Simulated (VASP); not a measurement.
# Ba2BiSb2 in VASP: single point with PBEsol

Aim: the single point of Ba2BiSb2 with PBEsol.

Everything below comes from runs of VASP 6.6.1. Logs are shortened: lines on timing, memory, paths and dates and some standing lists are left out, and cuts for length are marked.

## 1. The cell of the first run

The cell holds a repeated cell, 20 atoms: a = 6.665 Å, b = 13.330 Å, c = 13.330 Å, α = 138.11°, β = 111.68°, γ = 83.46°.

## 2. Single point, PBEsol

File INCAR:

```
SYSTEM = Ba2BiSb2
PREC     = Accurate       ! precision mode
ENCUT    = 520            ! plane-wave cutoff, eV
EDIFF    = 1E-6           ! SCF threshold, eV
ISMEAR   = 0              ! smearing method
SIGMA    = 0.05           ! smearing width, eV
LREAL    = Auto         
LASPH    = .TRUE.         ! aspherical terms in the spheres
NELM     = 60             ! most SCF steps
ALGO     = Normal         ! electronic algorithm
ISIF     = 2              ! what is computed and relaxed
LWAVE    = .FALSE.        ! write WAVECAR
LCHARG   = .FALSE.        ! write CHGCAR
GGA      = PS             ! functional
NBANDS   = 106            ! bands
```

File KPOINTS:

```
Automatic mesh
0
G
  3 2 2
  0 0 0
```

File POSCAR:

```
Ba2BiSb2
1.0
   -2.3823628328      3.7423064481      4.9741517295
    4.7647256657     -7.4846128962      9.9483034589
    4.7647256657      7.4846128962     -9.9483034589
Ba Sb Bi
8 8 4
Direct
    0.7190129838      0.1095064919      0.2500000000
    0.2809870162      0.3904935081      0.2500000000
    0.7190129838      0.1095064919      0.7500000000
    0.2809870162      0.3904935081      0.7500000000
    0.7190129838      0.6095064919      0.2500000000
    0.2809870162      0.8904935081      0.2500000000
    0.7190129838      0.6095064919      0.7500000000
    0.2809870162      0.8904935081      0.7500000000
    0.7024228657      0.2500000000      0.1012114328
    0.2975771343      0.2500000000      0.3987885672
    0.7024228657      0.2500000000      0.6012114328
    0.2975771343      0.2500000000      0.8987885672
    0.7024228657      0.7500000000      0.1012114328
    0.2975771343      0.7500000000      0.3987885672
    0.7024228657      0.7500000000      0.6012114328
    0.2975771343      0.7500000000      0.8987885672
    0.0000000000      0.0000000000      0.0000000000
    0.0000000000      0.0000000000      0.5000000000
    0.0000000000      0.5000000000      0.0000000000
    0.0000000000      0.5000000000      0.5000000000
```

Potentials or basis: VASP PAW PBE potentials, release 64 (Ba_sv, Sb, Bi_d).

Launch:

```console
> cat potpaw_PBE.64/Ba_sv/POTCAR potpaw_PBE.64/Sb/POTCAR potpaw_PBE.64/Bi_d/POTCAR > POTCAR
> mpirun -np 1 vasp_std > vasp.out
```

OUTCAR:

```text
SYSTEM = Ba2BiSb2
   PREC = Accurate
   ENCUT = 520
   EDIFF = 1E-6
   ISMEAR = 0
   LREAL = Auto
   LASPH = .TRUE.
   NELM = 60
   ISIF = 2
   GGA = PS

 ion  position               nearest neighbor table
   1  0.719  0.110  0.250-  11 3.57  13 3.57  16 3.57  10 3.57  10 3.57   9 3.57  17 3.67  20 3.67
                            18 4.33  17 4.33   6 4.36   2 4.48   6 4.48   8 4.48   4 4.48
   2  0.281  0.390  0.250-  12 3.57  14 3.57  15 3.57   9 3.57   9 3.57  10 3.57  20 3.67  17 3.67
                            19 4.33  20 4.33   5 4.36   1 4.48   5 4.48   7 4.48   3 4.48
   3  0.719  0.110  0.750-   9 3.57  15 3.57  14 3.57  12 3.57  12 3.57  11 3.57  18 3.67  19 3.67
                            17 4.33  18 4.33   8 4.36   4 4.48   8 4.48   6 4.48   2 4.48
   4  0.281  0.390  0.750-  10 3.57  16 3.57  13 3.57  11 3.57  11 3.57  12 3.57  19 3.67  18 3.67
                            20 4.33  19 4.33   7 4.36   3 4.48   7 4.48   5 4.48   1 4.48
   5  0.719  0.610  0.250-  15 3.57   9 3.57  12 3.57  14 3.57  14 3.57  13 3.57  19 3.67  18 3.67
                            20 4.33  19 4.33   2 4.36   6 4.48   2 4.48   4 4.48   8 4.48
   6  0.281  0.890  0.250-  16 3.57  10 3.57  11 3.57  13 3.57  13 3.57  14 3.57  18 3.67  19 3.67
                            17 4.33  18 4.33   1 4.36   5 4.48   1 4.48   3 4.48   7 4.48
   7  0.719  0.610  0.750-  13 3.57  11 3.57  10 3.57  16 3.57  16 3.57  15 3.57  20 3.67  17 3.67
                            19 4.33  20 4.33   4 4.36   8 4.48   4 4.48   2 4.48   6 4.48
   8  0.281  0.890  0.750-  14 3.57  12 3.57   9 3.57  15 3.57  15 3.57  16 3.57  17 3.67  20 3.67
                            18 4.33  17 4.33   3 4.36   7 4.48   3 4.48   1 4.48   5 4.48
   9  0.702  0.250  0.101-  12 3.03  17 3.26  20 3.26   3 3.57   5 3.57   8 3.57   2 3.57   2 3.57
[... 9 lines left out ...]
  14  0.298  0.750  0.399-  15 3.03  18 3.26  19 3.26   8 3.57   2 3.57   3 3.57   5 3.57   5 3.57
                             6 3.57
  15  0.702  0.750  0.601-  14 3.03  20 3.26  17 3.26   5 3.57   3 3.57   2 3.57   8 3.57   8 3.57
                             7 3.57
  16  0.298  0.750  0.899-  13 3.03  17 3.26  20 3.26   6 3.57   4 3.57   1 3.57   7 3.57   7 3.57
                             8 3.57
  17  0.000  0.000  0.000-   9 3.26  16 3.26  15 3.26  10 3.26   1 3.67   8 3.67   7 3.67   2 3.67
                             3 4.33   6 4.33   1 4.33   8 4.33
  18  0.000  0.000  0.500-  11 3.26  14 3.26  13 3.26  12 3.26   3 3.67   6 3.67   5 3.67   4 3.67
                             1 4.33   8 4.33   3 4.33   6 4.33
  19  0.000  0.500  0.000-  12 3.26  13 3.26  11 3.26  14 3.26   4 3.67   5 3.67   3 3.67   6 3.67
                             2 4.33   7 4.33   5 4.33   4 4.33
  20  0.000  0.500  0.500-  10 3.26  15 3.26   9 3.26  16 3.26   2 3.67   7 3.67   1 3.67   8 3.67
                             4 4.33   5 4.33   7 4.33   2 4.33

  LATTYP: Found a triclinic cell.
 ALAT       =     9.4777590699
 B/A-ratio  =     2.0529141332
 C/A-ratio  =     3.3149700027
 COS(alpha) =     0.0024115297
 COS(beta)  =     0.6049721202
 COS(gamma) =     0.7882288201

  Lattice vectors:

 A1 = (  -7.1470884986,  -3.7423064481,  -4.9741517295)
 A2 = ( -11.9118141643,   3.7423064481, -14.9224551884)
 A3 = (  -9.5294513316, -29.9384515848,  -0.0000000002)

Analysis of symmetry for initial positions (statically):
=====================================================================
 Subroutine PRICEL returns following result:

  LATTYP: Found a body centered orthorhombic cell.
 ALAT       =     4.7647256657
 B/A-ratio  =     1.5708381597
 C/A-ratio  =     2.0879068717

  Lattice vectors:

 A1 = (  -2.3823628328,   3.7423064481,   4.9741517295)
 A2 = (   2.3823628329,  -3.7423064481,   4.9741517294)
 A3 = (   2.3823628329,   3.7423064481,  -4.9741517294)

   4 primitive cells build up your supercell.

 Routine SETGRP: Setting up the symmetry group for a
 triclinic supercell.

 Subroutine GETGRP returns: Found  2 space group operations
 (whereof  2 operations were pure point group operations)
 out of a pool of  2 trial point group operations.

The static configuration has the point symmetry S_2 .

Analysis of symmetry for dynamics (positions and initial velocities):
=====================================================================
 Subroutine PRICEL returns following result:

  LATTYP: Found a body centered orthorhombic cell.
 ALAT       =     4.7647256657
 B/A-ratio  =     1.5708381597
 C/A-ratio  =     2.0879068717

  Lattice vectors:

 A1 = (  -2.3823628328,   3.7423064481,   4.9741517295)
 A2 = (   2.3823628329,  -3.7423064481,   4.9741517294)
 A3 = (   2.3823628329,   3.7423064481,  -4.9741517294)

   4 primitive cells build up your supercell.
[... 50 lines left out ...]

 Generating k-lattice:

  Cartesian coordinates                     Fractional coordinates (reciprocal lattice)
     0.000000000  0.044535815  0.033506551     0.333333333  0.000000000  0.000000000
     0.052468918 -0.000000000  0.025129913     0.000000000  0.500000000  0.000000000
     0.052468918  0.033401861 -0.000000000     0.000000000 -0.000000000  0.500000000

  Length of vectors
     0.055732645  0.058176455  0.062198647

  Shift w.r.t. Gamma in fractional coordinates (k-lattice)
     0.000000000  0.000000000  0.000000000

 Subroutine IBZKPT returns following result:
 ===========================================

 Found      8 irreducible k-points:

 Following reciprocal coordinates:
            Coordinates               Weight
  0.000000  0.000000  0.000000      1.000000
  0.333333 -0.000000  0.000000      2.000000
 -0.000000  0.500000  0.000000      1.000000
  0.333333  0.500000  0.000000      2.000000
  0.000000 -0.000000  0.500000      1.000000
  0.333333 -0.000000  0.500000      2.000000
 -0.000000  0.500000  0.500000      1.000000
  0.333333  0.500000  0.500000      2.000000
   k-points           NKPTS =      8   k-points in BZ     NKDIM =      8   number of bands    NBANDS=    106
   number of dos      NEDOS =    301   number of ions     NIONS =     20
   total plane-waves  NPLWV = 500000
   dimension x,y,z NGX =    50 NGY =  100 NGZ =  100
   dimension x,y,z NGXF=   100 NGYF=  200 NGZF=  200
   ions per type =               8   8   4
   NGX,Y,Z   is equivalent  to a cutoff of  12.47, 12.47, 12.47 a.u.
   NGXF,Y,Z  is equivalent  to a cutoff of  24.94, 24.94, 24.94 a.u.
 SYSTEM =  Ba2BiSb2
   PREC   = accura    normal or accurate (medium, high low for compatibility)
   ISTART =      0    job   : 0-new  1-cont  2-samecut
   ICHARG =      2    charge: 1-file 2-atom 10-const
   ISPIN  =      1    spin polarized calculation?
   LNONCOLLINEAR =      F non collinear calculations
   LSORBIT =      F    spin-orbit coupling
   LASPH  =      T    aspherical Exc in radial PAW
   ENCUT  =  520.0 eV  38.22 Ry    6.18 a.u.  12.39 24.79 24.79*2*pi/ulx,y,z
   NELM   =     60;   NELMIN=  2; NELMDL= -5     # of ELM steps
   EDIFF  = 0.1E-05   stopping-criterion for ELM
   LREAL  =      T    real-space projection
   EDIFFG = 0.1E-04   stopping-criterion for IOM
   NSW    =      0    number of steps for IOM
   IBRION =     -1    ionic relax: 0-MD 1-quasi-New 2-CG
   NFREE  =      0    steps in history (QN), initial steepest desc. (CG)
   ISIF   =      2    stress and relaxation
   ISYM   =      2    0-nonsym 1-usesym 2-fastsym
   POTIM  = 0.5000    time-step for ionic-motion
   TEBEG  =    0.0;   TEEND  =   0.0 temperature during run
   PSTRESS=    0.0 pullay stress
   NELECT =     180.0000    total number of electrons
   NUPDOWN=      -1.0000    fix difference up-down
   EMIN   =  10.00;   EMAX   =-10.00  energy-range for DOS
   EFERMI =   0.00;   METHOD = LEGACY
   ISMEAR =     0;   SIGMA  =   0.05  broadening in eV -4-tet -1-fermi 0-gaus
   EFERMI_NEDOS =   21; number of points for ismear=-14 and -15
   IALGO  =     38    algorithm
   IMIX   =      4    mixing-type and parameters
     AMIX     =   0.40;   BMIX     =  1.00
     AMIX_MAG =   1.60;   BMIX_MAG =  1.00
  volume/ion in A,a.u.               =      35.48       239.42
  Fermi-wavevector in a.u.,A,eV,Ry     =   1.036343  1.958405 14.612754  1.074007
  Thomas-Fermi vector in A             =   2.170729
   LORBIT       =      0    0 simple, 1 ext, 2 COOP (PROOUT), +10 PAW based schemes
   GGA     = PS    functional components
   LHFCALC =     F    Hartree Fock is set to
   AEXX    =    0.0000 exact exchange contribution
   IVDW    =     0    specifies the selected vdW correction
   LEPSILON=     F    determine dielectric tensor
   LRPA    =     F    only Hartree local field effects (RPA)
 non-spin polarized calculation
 Gauss-broadening in eV      SIGMA  =   0.05
  energy-cutoff  :      520.00
  volume of cell :      709.56
 maximum number of plane-waves:     19132
 NGX is ok and might be reduce to    50

 number of electron     180.0000010 magnetization

 Free energy of the ion-electron system (eV)
  ---------------------------------------------------
  ext. energy  EPLUGINS =         0.00000000
  ---------------------------------------------------
  free energy    TOTEN  =       -88.14149644 eV

  energy without entropy =      -88.12452111  energy(sigma->0) =      -88.13300878

 E-fermi :   4.9083     XC(G=0):  -9.3526

 val. band max:        4.8970247640   @ k =   0.3333   0.5000   0.0000
 cond. band min:       4.9082668231   @ k =   0.3333  -0.0000   0.5000
 fundamental gap:      0.0112420591
 Fermi energy:         4.9082517782

 k-point     1 :       0.0000    0.0000    0.0000
  band No.  band energies     occupation
      1     -23.0210      2.00000
      2     -23.0050      2.00000
      3     -22.9981      2.00000
      4     -22.9978      2.00000
      5     -22.9947      2.00000
      6     -22.9874      2.00000
[... 829 lines left out ...]
    101       6.7035      0.00000
    102       7.0258      0.00000
 [bands above 102 left out]

------------------------ aborting loop because EDIFF is reached ----------------------------------------

  FORCE on cell =-STRESS in cart. coord.  units (eV):
  Direction    XX          YY          ZZ          XY          YZ          ZX
  --------------------------------------------------------------------------------------
  -------------------------------------------------------------------------------------
  Total        2.2323771      0.8358887      1.0792455     -0.4868956      0.4240837     -0.0595225
  in kB        5.0407118      1.8874382      2.4369384     -1.0994111      0.9575817     -0.1344020
  external PRESSURE =       3.1216962 kB  Pullay stress =       0.0000000 kB

 VOLUME and BASIS-vectors are now :
 -----------------------------------------------------------------------------
  energy-cutoff  :      520.00
  volume of cell :      709.56
      direct lattice vectors                 reciprocal lattice vectors
    -2.382362833  3.742306448  4.974151729     0.000000000  0.133607444  0.100519652
     4.764725666 -7.484612896  9.948303459     0.104937836 -0.000000000  0.050259826
     4.764725666  7.484612896 -9.948303459     0.104937836  0.066803722 -0.000000000

 POSITION                                       TOTAL-FORCE (eV/Angst)
 -----------------------------------------------------------------------------------
      0.00000      3.74231      2.17881        -0.002856     -0.021655     -0.020702
      2.38236      0.00000      2.79534         0.002856      0.021655      0.020702
      2.38236      7.48461     -2.79534        -0.002856     -0.021655     -0.020702
      4.76473      3.74231     -2.17881         0.002856      0.021655      0.020702
      2.38236      0.00000      7.15296        -0.002856     -0.021655     -0.020702
      4.76473     -3.74231      7.76950         0.002856      0.021655      0.020702
[... 12 lines left out ...]
      2.38236     -3.74231      4.97415        -0.000000     -0.000000     -0.000000
      4.76473      0.00000      0.00000         0.000000      0.000000     -0.000000
 -----------------------------------------------------------------------------------
    total drift:                               -0.000000     -0.000000      0.000000

  FREE ENERGIE OF THE ION-ELECTRON SYSTEM (eV)
  ---------------------------------------------------
  free  energy   TOTEN  =       -88.1414964433 eV

  energy  without entropy=      -88.1245211113  energy(sigma->0) =      -88.13300878
```

Run time: 31 min. Hardware: 1 thread of Intel Xeon Platinum 8259CL at 2.50GHz (Skylake/Cascade Lake), shared host; peak memory 1.1 GiB.

Results:

```
Free energy            : -88.1415 eV
Pressure               : 0.3 GPa
Largest force          : 0.156 eV/Å
Band gap on the k mesh : zero (bands 90 and 91 overlap by 0.41 eV)
```

Forces on the atoms (eV/Å):
```
Ba  -0.003 -0.022 -0.021
Ba   0.003  0.022  0.021
Ba  -0.003 -0.022 -0.021
Ba   0.003  0.022  0.021
Ba  -0.003 -0.022 -0.021
Ba   0.003  0.022  0.021
Ba  -0.003 -0.022 -0.021
Ba   0.003  0.022  0.021
Sb  -0.059  0.143 -0.019
Sb   0.059 -0.143  0.019
Sb  -0.059  0.143 -0.019
Sb   0.059 -0.143  0.019
Sb  -0.059  0.143 -0.019
Sb   0.059 -0.143  0.019
Sb  -0.059  0.143 -0.019
Sb   0.059 -0.143  0.019
Bi   0.000  0.000  0.000
Bi   0.000  0.000  0.000
Bi   0.000  0.000  0.000
Bi   0.000  0.000  0.000
```

Levels at points of the mesh, in eV from the Fermi level:
| k point | band 87 | band 88 | band 89 | band 90 | band 91 | band 92 | band 93 | band 94 |
| --- | --- | --- | --- | --- | --- | --- | --- | --- |
| (0.00, 0.00, 0.00) | -0.78 | -0.73 | -0.61 | -0.21 | 0.12 | 0.24 | 0.83 | 0.86 |
| (0.00, 0.50, 0.00) | -0.74 | -0.74 | -0.04 | -0.04 | 0.55 | 0.55 | 1.13 | 1.13 |
| (0.00, 0.00, 0.50) | -0.89 | -0.89 | -0.58 | -0.58 | -0.32 | -0.32 | 1.10 | 1.10 |
| (0.00, 0.50, 0.50) | -0.60 | -0.60 | -0.32 | -0.32 | -0.04 | -0.04 | 0.62 | 0.62 |

Caveat: the k points lie up to 0.37 Å⁻¹ apart; the PAW data sets were made with another functional, which shifts forces and pressure a little; spin-orbit coupling is left out, which moves the levels of the heavy elements.
